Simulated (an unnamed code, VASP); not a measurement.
## CdO, level by level in two programs

```
CELL_PARAMETERS angstrom
0.00000 2.30154 2.30154
2.30154 0.00000 2.30154
2.30154 2.30154 0.00000
ATOMIC_POSITIONS crystal
Cd 0.00000 0.00000 0.00000
O 0.50000 0.50000 0.50000
```

Single points on this cell with VASP 6.6.1 and the unnamed code. Each row is one pair of runs. Alike in all rows: spin: off; k mesh: 10 × 10 × 10; smearing: fermi-dirac, width 0.05 eV; VASP's potentials, cutoff: VASP PAW PBE potentials, release 64 (Cd, O), 600 eV; the unnamed code's potentials, cutoff: unnamed-code PAW, 420 eV.

```tsv
level	gap on the k mesh at the Fermi level (eV), VASP	gap on the k mesh at the Fermi level (eV), the unnamed code	pressure (GPa), VASP	pressure (GPa), the unnamed code
RPBE+D3(BJ)	?	none	?	-2.0
revPBE+D4	none	none	14.6	12.8
PBE+D3(BJ)	none	none	14.8	12.9
BLYP	none	none	25.8	23.7
```

Task: Fill in what VASP gave in row 1.

Result: gap on the k mesh at the Fermi level (eV): none; pressure (GPa): -0.3.

VASP's potentials hold 18 valence electrons a cell and the unnamed code's 26, so a difference there can come from the potentials and not from the codes.

A gap of «none» marks a metal or a gap that the smearing closes.

The hosts were shared, and the unnamed code was a development build.
